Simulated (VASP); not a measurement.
# Be63C32 (a cell with a defect) in VASP: single point with PBEsol

Aim: the single point of Be63C32 (a cell with a defect) with PBEsol.

Everything below comes from runs of VASP 6.6.1. Logs are shortened: lines on timing, memory, paths and dates and some standing lists are left out, and cuts for length are marked.

## 1. The cell of the first run

The cell holds a defect, 95 atoms: a = 8.621 Å, b = 8.621 Å, c = 8.621 Å, α = 90.00°, β = 90.00°, γ = 90.00°.

## 2. Single point, PBEsol

File INCAR:

```
SYSTEM = Be63C32
PREC = Accurate
ENCUT = 520
EDIFF = 1E-6
ISMEAR = -1
SIGMA = 0.05
LREAL = Auto
LASPH = .True.
NELM = 80
ALGO = Normal
ISIF = 2
LWAVE = .False.
LCHARG = .False.
GGA = PS
NBANDS = 180
NELECT = 256.0
ISYM = 0
```

File KPOINTS:

```
Automatic mesh
0
Gamma
  1 1 1
  0.25 0.25 0.25
```

File POSCAR:

```
Be63C32
1.0
    8.6212760000      0.0000000000      0.0000000000
    0.0000000000      8.6212760000      0.0000000000
    0.0000000000      0.0000000000      8.6212760000
Be C
63 32
Direct
    0.3753680000      0.1251630000      0.1246870000
    0.3752710000      0.1253330000      0.6248230000
    0.3752640000      0.6253410000      0.1248590000
    0.8751610000      0.1251940000      0.1246660000
    0.8751430000      0.1252300000      0.6249340000
    0.8751430000      0.6254290000      0.1247010000
    0.8752530000      0.6253490000      0.6248220000
    0.1251820000      0.3752210000      0.1259120000
    0.1264290000      0.3765440000      0.6277960000
    0.1251750000      0.8752490000      0.1235960000
    0.1259130000      0.8744300000      0.6221450000
    0.6251750000      0.3752240000      0.1235640000
    0.6244760000      0.3760100000      0.6221450000
    0.6252030000      0.8752150000      0.1259040000
    0.6239430000      0.8739070000      0.6277220000
    0.1251910000      0.1263910000      0.3747010000
    0.1251440000      0.1240650000      0.8746960000
    0.1264100000      0.6282640000      0.3759310000
    0.1259090000      0.6225910000      0.8739090000
    0.6252160000      0.1241080000      0.3746990000
    0.6251560000      0.1264070000      0.8746730000
    0.6244440000      0.6226360000      0.3754300000
    0.6239230000      0.6282440000      0.8733810000
    0.1256660000      0.1256050000      0.1250510000
    0.1259570000      0.1258030000      0.6248820000
    0.1259560000      0.6254330000      0.1252740000
    0.1448570000      0.6258180000      0.6252740000
    0.6250820000      0.1255700000      0.1250350000
    0.6247580000      0.1254010000      0.6248540000
    0.6247740000      0.6254120000      0.1248890000
    0.6066060000      0.6251240000      0.6246060000
    0.3781740000      0.3764660000      0.3758550000
    0.3725310000      0.3760720000      0.8738200000
    0.3725550000      0.8744280000      0.3754810000
    0.3781740000      0.8739950000      0.8734020000
    0.8763310000      0.3751840000      0.3746590000
    0.8740550000      0.3752060000      0.8747290000
    0.8740360000      0.8752380000      0.3746840000
    0.8763640000      0.8751730000      0.8746780000
    0.3752610000      0.3761070000      0.1252450000
    0.3756750000      0.3947960000      0.6251890000
    0.3752290000      0.8749420000      0.1248910000
    0.3749590000      0.8571780000      0.6246770000
    0.8754100000      0.3758730000      0.1250500000
    0.8756340000      0.3761480000      0.6248870000
    0.8754070000      0.8752370000      0.1250320000
    0.8752210000      0.8750070000      0.6248240000
    0.3752670000      0.1257790000      0.3755960000
    0.3751840000      0.1254330000      0.8745190000
    0.3756460000      0.6257660000      0.3946450000
    0.3749840000      0.6252020000      0.8567950000
    0.8754350000      0.1255910000      0.3753310000
    0.8753720000      0.1255370000      0.8747300000
    0.8756170000      0.6254020000      0.3756650000
    0.8752110000      0.6253730000      0.8744260000
    0.1265190000      0.3767110000      0.3762280000
    0.1240060000      0.3741640000      0.8764200000
    0.1240010000      0.8768820000      0.3736900000
    0.1263740000      0.8745510000      0.8740800000
    0.6266660000      0.3742190000      0.3737100000
    0.6243970000      0.3765490000      0.8741020000
    0.6244320000      0.8746320000      0.3760220000
    0.6267760000      0.8769800000      0.8764660000
    0.9999460000      0.0007570000      0.0002440000
    0.9989150000      0.0017770000      0.4993160000
    0.9989090000      0.4998340000      0.0012540000
    0.0006430000      0.5002790000      0.4997600000
    0.5008510000      0.0016060000      0.0010840000
    0.5005700000      0.0002200000      0.4996080000
    0.5005490000      0.5001410000      0.9996870000
    0.5068660000      0.4938180000      0.4933140000
    0.2497210000      0.2490180000      0.0012540000
    0.2501590000      0.2507560000      0.4997530000
    0.2500080000      0.7506700000      0.9996860000
    0.2437730000      0.7569320000      0.4933970000
    0.7506530000      0.2500550000      0.0002410000
    0.7516690000      0.2490130000      0.4993200000
    0.7515010000      0.7509600000      0.0010880000
    0.7500600000      0.7506700000      0.4996000000
    0.2497210000      0.0017630000      0.2485100000
    0.2500090000      0.0001750000      0.7501380000
    0.2501530000      0.5002800000      0.2502530000
    0.2437770000      0.4938740000      0.7564100000
    0.7506610000      0.0007640000      0.2495280000
    0.7515090000      0.0016040000      0.7504460000
    0.7516680000      0.4998310000      0.2485030000
    0.7500600000      0.5001300000      0.7501430000
    0.0000370000      0.2501430000      0.2496120000
    0.9989300000      0.2490420000      0.7504220000
    0.9989290000      0.7509420000      0.2485340000
    0.0006920000      0.7507530000      0.7502530000
    0.5008220000      0.2490390000      0.2485060000
    0.5006550000      0.2508000000      0.7502520000
    0.5006630000      0.7507680000      0.2503000000
    0.5063580000      0.7565000000      0.7559770000
```

Potentials or basis: VASP PAW PBE potentials, release 64 (Be, C).

Started as:

```bash
cat potpaw_PBE.64/Be/POTCAR potpaw_PBE.64/C/POTCAR > POTCAR
mpirun -np 1 vasp_std > vasp.out
```

OUTCAR:

```text
SYSTEM = Be63C32
   PREC = Accurate
   ENCUT = 520
   EDIFF = 1E-6
   ISMEAR = -1
   LREAL = Auto
   LASPH = .True.
   NELM = 80
   ISIF = 2
   GGA = PS
   NELECT = 256.0
   ISYM = 0

 ion  position               nearest neighbor table
   1  0.375  0.125  0.125-  68 1.85  80 1.86  72 1.86  92 1.86  24 2.15  28 2.15  49 2.16  42 2.16
                            48 2.16  40 2.16
   2  0.375  0.125  0.625-  73 1.87  69 1.87  81 1.87  93 1.87  48 2.15  25 2.15  29 2.15  49 2.15
                            43 2.31  41 2.32
   3  0.375  0.625  0.125-  82 1.87  70 1.87  74 1.87  94 1.87  40 2.15  26 2.15  30 2.15  42 2.15
                            51 2.31  50 2.33
   4  0.875  0.125  0.125-  64 1.86  84 1.86  76 1.86  88 1.87  53 2.15  46 2.15  28 2.16  24 2.16
                            52 2.16  44 2.16
   5  0.875  0.125  0.625-  85 1.86  65 1.86  77 1.86  89 1.86  52 2.15  53 2.15  47 2.16  29 2.16
                            25 2.16  45 2.16
   6  0.875  0.625  0.125-  78 1.86  66 1.86  86 1.86  90 1.86  44 2.15  46 2.15  55 2.16  30 2.16
                            26 2.16  54 2.16
   7  0.875  0.625  0.625-  67 1.87  87 1.87  79 1.87  91 1.87  54 2.15  45 2.15  55 2.15  47 2.15
                            31 2.32  27 2.32
   8  0.125  0.375  0.126-  88 1.86  82 1.86  72 1.87  66 1.87  57 2.15  24 2.15  44 2.15  40 2.16
                            26 2.16  56 2.16
   9  0.126  0.377  0.628-  83 1.81  67 1.88  73 1.88  89 1.88  57 2.14  41 2.15  27 2.16  25 2.16
                            45 2.16  56 2.17
  10  0.125  0.875  0.124-  74 1.86  64 1.86  90 1.87  80 1.87  59 2.15  46 2.15  26 2.15  42 2.16
                            58 2.16  24 2.16
  11  0.126  0.874  0.622-  75 1.81  91 1.88  65 1.88  81 1.88  58 2.14  27 2.15  43 2.15  47 2.16
                            25 2.17  59 2.17
[... 159 lines left out ...]
  93  0.501  0.251  0.750-  21 1.86  61 1.86  29 1.87  49 1.87   2 1.87  33 1.88  13 1.88  41 1.97

  94  0.501  0.751  0.250-  62 1.86  14 1.86  30 1.87  42 1.87   3 1.87  34 1.88  22 1.88  50 1.97

  95  0.506  0.757  0.756-  63 1.80  35 1.81  23 1.81  15 1.81  31 1.82  43 1.82  51 1.82

IMPORTANT INFORMATION: All symmetrisations will be switched off!
NOSYMM: (Re-)initialisation of all symmetry stuff for point group C_1.

----------------------------------------------------------------------------------------

                                     Primitive cell

  volume of cell :     640.7884

  direct lattice vectors                    reciprocal lattice vectors
     8.621276000  0.000000000  0.000000000     0.115992111  0.000000000  0.000000000
     0.000000000  8.621276000  0.000000000     0.000000000  0.115992111  0.000000000
     0.000000000  0.000000000  8.621276000     0.000000000  0.000000000  0.115992111

  length of vectors
     8.621276000  8.621276000  8.621276000     0.115992111  0.115992111  0.115992111

  position of ions in fractional coordinates (direct lattice)
     0.375368000  0.125163000  0.124687000
     0.375271000  0.125333000  0.624823000
     0.375264000  0.625341000  0.124859000
     0.875161000  0.125194000  0.124666000
     0.875143000  0.125230000  0.624934000
     0.875143000  0.625429000  0.124701000
[... 87 lines left out ...]
     0.500663000  0.750768000  0.250300000
     0.506358000  0.756500000  0.755977000

  ion indices of the primitive-cell ions
   primitive index   ion index
                 1           1
                 2           2
                 3           3
                 4           4
                 5           5
                 6           6
[... 87 lines left out ...]
                94          94
                95          95

----------------------------------------------------------------------------------------

 KPOINTS: Automatic mesh

Automatic generation of k-mesh.
 Grid dimensions read from file:
 generate k-points for:    1    1    1

 Generating k-lattice:

  Cartesian coordinates                     Fractional coordinates (reciprocal lattice)
     0.115992111  0.000000000  0.000000000     1.000000000  0.000000000  0.000000000
     0.000000000  0.115992111  0.000000000     0.000000000  1.000000000  0.000000000
     0.000000000  0.000000000  0.115992111     0.000000000  0.000000000  1.000000000

  Length of vectors
   k-points           NKPTS =      4   k-points in BZ     NKDIM =      4   number of bands    NBANDS=    180
   number of dos      NEDOS =    301   number of ions     NIONS =     95
   total plane-waves  NPLWV = 262144
   dimension x,y,z NGX =    64 NGY =   64 NGZ =   64
   dimension x,y,z NGXF=   128 NGYF=  128 NGZF=  128
   ions per type =              63  32
   NGX,Y,Z   is equivalent  to a cutoff of  12.34, 12.34, 12.34 a.u.
   NGXF,Y,Z  is equivalent  to a cutoff of  24.68, 24.68, 24.68 a.u.
 SYSTEM =  Be63C32
   PREC   = accura    normal or accurate (medium, high low for compatibility)
   ISTART =      0    job   : 0-new  1-cont  2-samecut
   ICHARG =      2    charge: 1-file 2-atom 10-const
   ISPIN  =      1    spin polarized calculation?
   LNONCOLLINEAR =      F non collinear calculations
   LSORBIT =      F    spin-orbit coupling
   LASPH  =      T    aspherical Exc in radial PAW
   ENCUT  =  520.0 eV  38.22 Ry    6.18 a.u.  16.03 16.03 16.03*2*pi/ulx,y,z
   NELM   =     80;   NELMIN=  2; NELMDL= -5     # of ELM steps
   EDIFF  = 0.1E-05   stopping-criterion for ELM
   LREAL  =      T    real-space projection
   EDIFFG = 0.1E-04   stopping-criterion for IOM
   NSW    =      0    number of steps for IOM
   IBRION =     -1    ionic relax: 0-MD 1-quasi-New 2-CG
   NFREE  =      0    steps in history (QN), initial steepest desc. (CG)
   ISIF   =      2    stress and relaxation
   ISYM   =      0    0-nonsym 1-usesym 2-fastsym
   POTIM  = 0.5000    time-step for ionic-motion
   TEBEG  =    0.0;   TEEND  =   0.0 temperature during run
   PSTRESS=    0.0 pullay stress
   NELECT =     256.0000    total number of electrons
   NUPDOWN=      -1.0000    fix difference up-down
   EMIN   =  10.00;   EMAX   =-10.00  energy-range for DOS
   EFERMI =   0.00;   METHOD = LEGACY
   ISMEAR =    -1;   SIGMA  =   0.05  broadening in eV -4-tet -1-fermi 0-gaus
   EFERMI_NEDOS =   21; number of points for ismear=-14 and -15
   IALGO  =     38    algorithm
   IMIX   =      4    mixing-type and parameters
     AMIX     =   0.40;   BMIX     =  1.00
     AMIX_MAG =   1.60;   BMIX_MAG =  1.00
  volume/ion in A,a.u.               =       6.75        45.52
  Fermi-wavevector in a.u.,A,eV,Ry     =   1.205730  2.278499 19.779932  1.453784
  Thomas-Fermi vector in A             =   2.341418
   LORBIT       =      0    0 simple, 1 ext, 2 COOP (PROOUT), +10 PAW based schemes
   GGA     = PS    functional components
   LHFCALC =     F    Hartree Fock is set to
   AEXX    =    0.0000 exact exchange contribution
   IVDW    =     0    specifies the selected vdW correction
   LEPSILON=     F    determine dielectric tensor
   LRPA    =     F    only Hartree local field effects (RPA)
 non-spin polarized calculation
  energy-cutoff  :      520.00
  volume of cell :      640.79
 maximum number of plane-waves:     17254
   NGX = 33   NGY = 33   NGZ = 33

 number of electron     256.0000025 magnetization

 Free energy of the ion-electron system (eV)
  ---------------------------------------------------
  ext. energy  EPLUGINS =         0.00000000
  ---------------------------------------------------
  free energy    TOTEN  =      -568.01796828 eV

  energy without entropy =     -568.01796828  energy(sigma->0) =     -568.01796828

 E-fermi :   8.5266     XC(G=0): -11.5521

 val. band max:        7.3243735726   @ k =  -0.2500   0.2500   0.2500
 cond. band min:       9.8172610092   @ k =   0.2500   0.2500   0.2500
 fundamental gap:      2.4928874366
 Fermi energy:         8.5266210502

 k-point     1 :       0.2500    0.2500    0.2500
  band No.  band energies     occupation
      1      -7.1869      2.00000
      2      -6.5438      2.00000
      3      -6.5436      2.00000
      4      -6.4577      2.00000
      5      -5.8941      2.00000
      6      -5.8938      2.00000
[... 561 lines left out ...]
    139      12.0883      0.00000
    140      12.1277      0.00000
 [bands above 140 left out]

------------------------ aborting loop because EDIFF is reached ----------------------------------------

  FORCE on cell =-STRESS in cart. coord.  units (eV):
  Direction    XX          YY          ZZ          XY          YZ          ZX
  --------------------------------------------------------------------------------------
  -------------------------------------------------------------------------------------
  Total       20.1656540     20.1985270     20.1796803      0.1192709      0.0573488      0.0957914
  in kB       50.4206277     50.5028207     50.4556979      0.2982157      0.1433904      0.2395093
  external PRESSURE =      50.4597154 kB  Pullay stress =       0.0000000 kB

 VOLUME and BASIS-vectors are now :
 -----------------------------------------------------------------------------
  energy-cutoff  :      520.00
  volume of cell :      640.79
      direct lattice vectors                 reciprocal lattice vectors
     8.621276000  0.000000000  0.000000000     0.115992111  0.000000000  0.000000000
     0.000000000  8.621276000  0.000000000     0.000000000  0.115992111  0.000000000
     0.000000000  0.000000000  8.621276000     0.000000000  0.000000000  0.115992111

 POSITION                                       TOTAL-FORCE (eV/Angst)
 -----------------------------------------------------------------------------------
      3.23615      1.07906      1.07496        -0.004081      0.026159      0.023666
      3.23531      1.08053      5.38677         0.007930      0.027151      0.016258
      3.23525      5.39124      1.07644         0.008655      0.015017      0.031363
      7.54500      1.07933      1.07478         0.018839      0.030163      0.030581
      7.54485      1.07964      5.38773         0.014342      0.021417      0.001944
      7.54485      5.39200      1.07508         0.014755      0.004205      0.022143
[... 87 lines left out ...]
      4.31635      6.47258      2.15791        -0.011190     -0.010576     -0.016777
      4.36545      6.52200      6.51749         0.019611      0.026175      0.020252
 -----------------------------------------------------------------------------------
    total drift:                               -0.024880     -0.050115     -0.010038

  FREE ENERGIE OF THE ION-ELECTRON SYSTEM (eV)
  ---------------------------------------------------
  free  energy   TOTEN  =      -568.0179682809 eV

  energy  without entropy=     -568.0179682807  energy(sigma->0) =     -568.01796828
```

Wall time 34 min (1 thread of Intel Xeon 8481C, shared host); peak memory 0.76 GiB.

What came out:

```
Free energy   : -568.0180 eV
Largest force : 0.069 eV/Å
```

Forces on the atoms (eV/Å):
```
Be  -0.004  0.026  0.024
Be   0.008  0.027  0.016
Be   0.009  0.015  0.031
Be   0.019  0.030  0.031
Be   0.014  0.021  0.002
Be   0.015  0.004  0.022
Be   0.020  0.017  0.016
Be   0.016  0.026  0.027
Be   0.003  0.007  0.000
Be   0.011  0.022  0.026
Be   0.026  0.016 -0.001
Be   0.014  0.020  0.029
Be   0.001  0.033 -0.001
Be   0.012  0.024  0.016
Be   0.021  0.035 -0.001
Be   0.016  0.028  0.025
Be   0.012  0.028  0.023
Be   0.006  0.003  0.016
Be   0.027  0.003  0.015
Be   0.011  0.028  0.020
Be   0.015  0.018  0.024
Be   0.001  0.001  0.038
Be   0.023 -0.001  0.035
Be  -0.005 -0.026 -0.022
Be  -0.011 -0.029 -0.009
Be  -0.011 -0.012 -0.030
Be  -0.027 -0.028 -0.024
Be  -0.011 -0.028 -0.028
Be  -0.006 -0.019 -0.005
Be  -0.008 -0.008 -0.020
Be  -0.020  0.008  0.006
Be  -0.003  0.013  0.018
Be  -0.002  0.027  0.021
Be  -0.003  0.014  0.035
Be  -0.010  0.031  0.037
Be   0.019  0.029  0.029
Be   0.015  0.020  0.020
Be   0.018  0.021  0.020
Be   0.007  0.027  0.024
Be  -0.004 -0.016 -0.032
Be  -0.022 -0.020 -0.022
Be   0.003 -0.017 -0.018
Be   0.016 -0.042  0.003
Be  -0.015 -0.016 -0.023
Be  -0.022 -0.019 -0.010
Be  -0.019 -0.019 -0.028
Be  -0.010 -0.022 -0.002
Be  -0.002 -0.029 -0.018
Be   0.005 -0.018 -0.025
Be  -0.018 -0.025 -0.037
Be   0.012  0.004 -0.050
Be  -0.015 -0.024 -0.015
Be  -0.018 -0.026 -0.020
Be  -0.021 -0.009 -0.022
Be  -0.009 -0.006 -0.017
Be  -0.013 -0.021 -0.024
Be  -0.019 -0.027 -0.008
Be  -0.019 -0.003 -0.029
Be  -0.004 -0.017 -0.019
Be   0.015 -0.037 -0.038
Be  -0.010 -0.011 -0.022
Be  -0.013 -0.023 -0.011
Be  -0.031 -0.043 -0.044
C   -0.002 -0.009 -0.006
C    0.002  0.001  0.001
C    0.004  0.000  0.000
C    0.000 -0.014 -0.009
C   -0.001  0.017  0.015
C   -0.016 -0.014  0.005
C   -0.017  0.000 -0.006
C    0.001  0.043  0.038
C   -0.001  0.004 -0.001
C   -0.012  0.001 -0.011
C    0.003 -0.017 -0.006
C    0.037  0.016  0.030
C   -0.011 -0.002 -0.006
C    0.002  0.004 -0.002
C    0.017  0.001  0.014
C   -0.006 -0.013  0.005
C    0.003  0.002  0.000
C    0.000 -0.015 -0.015
C   -0.015 -0.021 -0.004
C    0.031  0.033  0.018
C   -0.003 -0.002 -0.001
C    0.013  0.015 -0.002
C    0.000  0.002 -0.001
C   -0.011 -0.007 -0.018
C   -0.011 -0.013  0.004
C    0.002  0.004  0.006
C    0.002  0.006 -0.003
C   -0.017 -0.011 -0.012
C    0.007  0.002 -0.001
C   -0.013 -0.017 -0.010
C   -0.011 -0.011 -0.017
C    0.020  0.026  0.020
```

Caveat: the cell carries a net charge on a neutralising background, which shifts energy and pressure; the cell is charged against a uniform background, so pressure and absolute levels hang on convention; the PAW data sets were made with another functional, which shifts forces and pressure a little.
